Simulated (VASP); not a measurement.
# MgI2 (P-3m1) in VASP: single point with PBE

Aim: the single point of MgI2 with PBE.

All numbers are computed with VASP 6.6.1; they aren't measurements. Logs are shortened: lines on timing, memory, paths and dates and some standing lists are left out, and cuts for length are marked.

## Step 1: The cell of the first run

Symmetry: P-3m1, No. 164, trigonal system. Conventional cell: a = 4.154 Å, b = 4.154 Å, c = 6.862 Å, α = 90.00°, β = 90.00°, γ = 120.00°. Mg (site symmetry -3m) has 6 I at 2.92 Å within 3.8 Å. I (site symmetry 3m) has 3 Mg at 2.92 Å within 3.8 Å.

## Step 2: Single point, PBE

Input file INCAR:

```
SYSTEM = MgI2
ALGO     = Normal         ! electronic algorithm
EDIFF    = 1E-6           ! SCF threshold, eV
ENCUT    = 600            ! plane-wave cutoff, eV
GGA      = PE             ! functional
GGA_COMPAT= .FALSE.      
ISIF     = 2              ! what is computed and relaxed
ISMEAR   = 0              ! smearing method
LASPH    = .TRUE.         ! aspherical terms in the spheres
LCHARG   = .TRUE.         ! write CHGCAR
LELF     = .TRUE.         ! ELF
LREAL    = .FALSE.        ! projectors in reciprocal space
LVHAR    = .TRUE.       
LWAVE    = .FALSE.        ! write WAVECAR
NBANDS   = 15             ! bands
NELM     = 120            ! most SCF steps
PREC     = Accurate       ! precision mode
SIGMA    = 0.01           ! smearing width, eV
```

Input file KPOINTS:

```
k-points
0
G
  7 7 4
  0 0 0
```

Input file POSCAR:

```
MgI2
1.0
    4.1537001214      0.0000000000      0.0000000000
   -2.0768500607      3.5972098248      0.0000000000
    0.0000000000      0.0000000000      6.8620000000
Mg I
1 2
Direct
    0.0000000000      0.0000000000      0.0000000000
    0.3333333333      0.6666666667      0.7576300000
    0.6666666667      0.3333333333      0.2423700000
```

Potentials or basis: VASP PAW PBE potentials, release 64 (Mg, I).

Launch:

```
$ cat potpaw_PBE.64/Mg/POTCAR potpaw_PBE.64/I/POTCAR > POTCAR
$ mpirun -np 1 vasp_std > vasp.out
```

OUTCAR:

```text
SYSTEM = MgI2
   EDIFF = 1E-6
   ENCUT = 600
   GGA = PE
   ISIF = 2
   ISMEAR = 0
   LASPH = .TRUE.
   LREAL = .FALSE.
   NELM = 120
   PREC = Accurate

 ion  position               nearest neighbor table
   1  0.000  0.000  0.000-   2 2.92   3 2.92   2 2.92   3 2.92   3 2.92   2 2.92
   2  0.333  0.667  0.758-   1 2.92   1 2.92   1 2.92
   3  0.667  0.333  0.242-   1 2.92   1 2.92   1 2.92

  LATTYP: Found a hexagonal cell.
 ALAT       =     4.1537001214
 C/A-ratio  =     1.6520210413

  Lattice vectors:

 A1 = (   4.1537001214,   0.0000000000,   0.0000000000)
 A2 = (  -2.0768500607,   3.5972098248,   0.0000000000)
 A3 = (   0.0000000000,   0.0000000000,   6.8620000000)

Analysis of symmetry for initial positions (statically):
=====================================================================
 Subroutine PRICEL returns:
 Original cell was already a primitive cell.

 Routine SETGRP: Setting up the symmetry group for a
 hexagonal supercell.

 Subroutine GETGRP returns: Found 12 space group operations
 (whereof 12 operations were pure point group operations)
 out of a pool of 24 trial point group operations.

The static configuration has the point symmetry D_3d.

Analysis of symmetry for dynamics (positions and initial velocities):
=====================================================================
 Subroutine PRICEL returns:
 Original cell was already a primitive cell.

 Routine SETGRP: Setting up the symmetry group for a
 hexagonal supercell.

 Subroutine GETGRP returns: Found 12 space group operations
 (whereof 12 operations were pure point group operations)
 out of a pool of 24 trial point group operations.

The dynamic configuration has the point symmetry D_3d.

 Subroutine INISYM returns: Found 12 space group operations
 (whereof 12 operations are pure point group operations),
 and found     1 'primitive' translations

----------------------------------------------------------------------------------------

                                     Primitive cell

  volume of cell :     102.5302

  direct lattice vectors                    reciprocal lattice vectors
     4.153700121  0.000000000  0.000000000     0.240749205  0.138996618  0.000000000
    -2.076850061  3.597209825  0.000000000     0.000000000  0.277993236  0.000000000
     0.000000000  0.000000000  6.862000000     0.000000000  0.000000000  0.145730108

  length of vectors
     4.153700121  4.153700121  6.862000000     0.277993236  0.277993236  0.145730108

  position of ions in fractional coordinates (direct lattice)
     0.000000000  0.000000000  0.000000000
     0.333333333  0.666666667  0.757630000
     0.666666667  0.333333333  0.242370000

  ion indices of the primitive-cell ions
   primitive index   ion index
                 1           1
                 2           2
                 3           3

----------------------------------------------------------------------------------------

 KPOINTS: k-points

Automatic generation of k-mesh.
 Grid dimensions read from file:
 generate k-points for:    7    7    4

 Generating k-lattice:

  Cartesian coordinates                     Fractional coordinates (reciprocal lattice)
     0.034392744  0.019856660  0.000000000     0.142857143  0.000000000  0.000000000
     0.000000000  0.039713319  0.000000000     0.000000000  0.142857143  0.000000000
     0.000000000  0.000000000  0.036432527     0.000000000  0.000000000  0.250000000

  Length of vectors
     0.039713319  0.039713319  0.036432527

  Shift w.r.t. Gamma in fractional coordinates (k-lattice)
     0.000000000  0.000000000  0.000000000

 Subroutine IBZKPT returns following result:
 ===========================================

 Found     28 irreducible k-points:

 Following reciprocal coordinates:
            Coordinates               Weight
  0.000000  0.000000  0.000000      1.000000
  0.142857 -0.000000  0.000000      6.000000
  0.285714  0.000000  0.000000      6.000000
  0.428571  0.000000  0.000000      6.000000
  0.142857  0.142857  0.000000      6.000000
  0.285714  0.142857  0.000000     12.000000
[... 16 lines left out ...]
  0.285714  0.000000  0.500000      6.000000
  0.428571  0.000000  0.500000      6.000000
 [... further k-points ...]
   k-points           NKPTS =     28   k-points in BZ     NKDIM =     28   number of bands    NBANDS=     15
   number of dos      NEDOS =    301   number of ions     NIONS =      3
   total plane-waves  NPLWV =  72576
   dimension x,y,z NGX =    36 NGY =   36 NGZ =   56
   dimension x,y,z NGXF=    72 NGYF=   72 NGZF=  112
   ions per type =               1   2
   NGX,Y,Z   is equivalent  to a cutoff of  14.41, 14.41, 13.57 a.u.
   NGXF,Y,Z  is equivalent  to a cutoff of  28.82, 28.82, 27.13 a.u.
 SYSTEM =  MgI2
   PREC   = accura    normal or accurate (medium, high low for compatibility)
   ISTART =      0    job   : 0-new  1-cont  2-samecut
   ICHARG =      2    charge: 1-file 2-atom 10-const
   ISPIN  =      1    spin polarized calculation?
   LNONCOLLINEAR =      F non collinear calculations
   LSORBIT =      F    spin-orbit coupling
   LASPH  =      T    aspherical Exc in radial PAW
   ENCUT  =  600.0 eV  44.10 Ry    6.64 a.u.   8.30  8.30 13.71*2*pi/ulx,y,z
   NELM   =    120;   NELMIN=  2; NELMDL= -5     # of ELM steps
   EDIFF  = 0.1E-05   stopping-criterion for ELM
   LREAL  =      F    real-space projection
[... 7 lines left out ...]
   TEBEG  =    0.0;   TEEND  =   0.0 temperature during run
   PSTRESS=    0.0 pullay stress
   NELECT =      16.0000    total number of electrons
   NUPDOWN=      -1.0000    fix difference up-down
   EMIN   =  10.00;   EMAX   =-10.00  energy-range for DOS
   EFERMI =   0.00;   METHOD = LEGACY
   ISMEAR =     0;   SIGMA  =   0.01  broadening in eV -4-tet -1-fermi 0-gaus
   EFERMI_NEDOS =   21; number of points for ismear=-14 and -15
   IALGO  =     38    algorithm
   IMIX   =      4    mixing-type and parameters
     AMIX     =   0.40;   BMIX     =  1.00
     AMIX_MAG =   1.60;   BMIX_MAG =  1.00
  volume/ion in A,a.u.               =      34.18       230.64
  Fermi-wavevector in a.u.,A,eV,Ry     =   0.881382  1.665571 10.569477  0.776835
  Thomas-Fermi vector in A             =   2.001871
   LORBIT       =      0    0 simple, 1 ext, 2 COOP (PROOUT), +10 PAW based schemes
   GGA     = PE    functional components
   LHFCALC =     F    Hartree Fock is set to
   AEXX    =    0.0000 exact exchange contribution
   IVDW    =     0    specifies the selected vdW correction
   LEPSILON=     F    determine dielectric tensor
   LRPA    =     F    only Hartree local field effects (RPA)
 non-spin polarized calculation
 Gauss-broadening in eV      SIGMA  =   0.01
  energy-cutoff  :      600.00
  volume of cell :      102.53
 maximum number of plane-waves:      3448
 NGX is ok and might be reduce to    36

 number of electron      16.0000001 magnetization

 Free energy of the ion-electron system (eV)
  ---------------------------------------------------
  ext. energy  EPLUGINS =         0.00000000
  ---------------------------------------------------
  free energy    TOTEN  =        -7.69636295 eV

  energy without entropy =       -7.69636295  energy(sigma->0) =       -7.69636295

 E-fermi :   2.3821     XC(G=0):  -8.2140

 val. band max:        2.3266126744   @ k =   0.0000   0.0000   0.0000
 cond. band min:       5.8448982854   @ k =   0.4286   0.0000   0.2500
 fundamental gap:      3.5182856110
 Fermi energy:         2.3820876745

 k-point     1 :       0.0000    0.0000    0.0000
  band No.  band energies     occupation
      1      -9.7690      2.00000
      2      -9.0526      2.00000
      3      -1.2269      2.00000
      4       1.8502      2.00000
      5       1.8502      2.00000
      6       2.2342      2.00000
      7       2.2342      2.00000
      8       2.3266      2.00000
      9       6.0133      0.00000
     10       7.0755      0.00000
     11       8.9963      0.00000
     12       8.9963      0.00000
     13       9.7940      0.00000
     14      10.4541      0.00000
     15      10.4541      0.00000

 k-point     2 :       0.1429   -0.0000    0.0000
  band No.  band energies     occupation
      1      -9.6638      2.00000
      2      -8.9988      2.00000
      3      -1.0821      2.00000
      4       1.0764      2.00000
      5       1.5600      2.00000
      6       1.6065      2.00000
      7       2.2003      2.00000
      8       2.2547      2.00000
      9       6.7520      0.00000
     10       7.6877      0.00000
     11       8.4234      0.00000
     12       9.2924      0.00000
     13       9.6664      0.00000
     14      10.3437      0.00000
     15      10.7545      0.00000

 k-point     3 :       0.2857    0.0000    0.0000
  band No.  band energies     occupation
      1      -9.3941      2.00000
      2      -8.8871      2.00000
      3      -0.8066      2.00000
      4      -0.1059      2.00000
      5       0.5598      2.00000
      6       1.2080      2.00000
      7       1.9826      2.00000
      8       2.0316      2.00000
      9       6.6055      0.00000
     10       7.8040      0.00000
     11       8.4859      0.00000
     12       9.4549      0.00000
     13       9.6780      0.00000
     14      10.6350      0.00000
     15      11.2454      0.00000

 k-point     4 :       0.4286    0.0000    0.0000
  band No.  band energies     occupation
      1      -9.1102      2.00000
      2      -8.8362      2.00000
      3      -1.1943      2.00000
      4      -0.4479      2.00000
      5       0.3603      2.00000
      6       0.9530      2.00000
      7       1.5260      2.00000
      8       1.8780      2.00000
      9       6.0200      0.00000
     10       7.6727      0.00000
     11       7.9070      0.00000
     12       9.2857      0.00000
     13      10.2574      0.00000
     14      11.4332      0.00000
     15      12.1076      0.00000
[... 307 lines left out ...]
 k-point    22 :       0.1429   -0.0000    0.5000
  band No.  band energies     occupation
      1      -9.5182      2.00000
      2      -9.1838      2.00000
      3      -0.4031      2.00000
      4       0.7117      2.00000
      5       1.4635      2.00000
      6       1.6574      2.00000
      7       1.7323      2.00000
      8       2.0511      2.00000
      9       7.1011      0.00000
     10       7.8873      0.00000
     11       8.7846      0.00000
     12       9.2027      0.00000
     13       9.3183      0.00000
     14      10.2386      0.00000
     15      10.5739      0.00000

 k-point    23 :       0.2857    0.0000    0.5000
  band No.  band energies     occupation
      1      -9.2760      2.00000
      2      -9.0260      2.00000
      3      -0.7330      2.00000
      4      -0.1715      2.00000
      5       1.1317      2.00000
      6       1.3645      2.00000
      7       1.3982      2.00000
      8       1.8217      2.00000
      9       6.4521      0.00000
     10       7.8468      0.00000
     11       8.6909      0.00000
     12       9.2599      0.00000
     13       9.8487      0.00000
     14      10.9820      0.00000
     15      11.3217      0.00000

 k-point    24 :       0.4286    0.0000    0.5000
  band No.  band energies     occupation
      1      -9.0378      2.00000
      2      -8.9104      2.00000
      3      -1.2950      2.00000
      4      -0.8052      2.00000
      5       1.1229      2.00000
      6       1.1585      2.00000
      7       1.5007      2.00000
      8       1.6391      2.00000
      9       5.9247      0.00000
     10       7.5302      0.00000
     11       8.1389      0.00000
     12       8.4845      0.00000
     13      10.0302      0.00000
     14      12.1826      0.00000
     15      12.4151      0.00000

 [... further k-points ...]
[... 5 lines left out ...]
  --------------------------------------------------------------------------------------
  -------------------------------------------------------------------------------------
  Total        0.7123105      0.7123105      0.8859762      0.0000000      0.0000000      0.0000000
  in kB       11.1308501     11.1308501     13.8446192      0.0000000      0.0000000      0.0000000
  external PRESSURE =      12.0354398 kB  Pullay stress =       0.0000000 kB

 VOLUME and BASIS-vectors are now :
 -----------------------------------------------------------------------------
  energy-cutoff  :      600.00
  volume of cell :      102.53
      direct lattice vectors                 reciprocal lattice vectors
     4.153700121  0.000000000  0.000000000     0.240749205  0.138996618  0.000000000
    -2.076850061  3.597209825  0.000000000     0.000000000  0.277993236  0.000000000
     0.000000000  0.000000000  6.862000000     0.000000000  0.000000000  0.145730108

 POSITION                                       TOTAL-FORCE (eV/Angst)
 -----------------------------------------------------------------------------------
      0.00000      0.00000      0.00000         0.000000      0.000000      0.000000
     -0.00000      2.39814      5.19886        -0.000000      0.000000     -0.028666
      2.07685      1.19907      1.66314         0.000000     -0.000000      0.028666
 -----------------------------------------------------------------------------------
    total drift:                               -0.000000      0.000000     -0.000000

  FREE ENERGIE OF THE ION-ELECTRON SYSTEM (eV)
  ---------------------------------------------------
  free  energy   TOTEN  =        -7.6963629490 eV

  energy  without entropy=       -7.6963629490  energy(sigma->0) =       -7.69636295
```

Wall time 50 s (1 thread of Intel Xeon 8481C, shared host); peak memory 0.27 GiB.

Results:

* Free energy: -7.6964 eV
* Pressure: 1.2 GPa
* Largest force: 0.029 eV/Å
* Band gap on the k mesh: 3.52 eV (least direct gap 3.69 eV)

Forces on the atoms (eV/Å):
```
Mg   0.000  0.000  0.000
I    0.000  0.000 -0.029
I    0.000  0.000  0.029
```

Caveat: spin-orbit coupling is left out, which moves the levels of the heavy elements; this functional lacks dispersion, which binds layers or chains, so the pressure and a relaxed spacing across them are unreliable. A k mesh can miss the band edges.
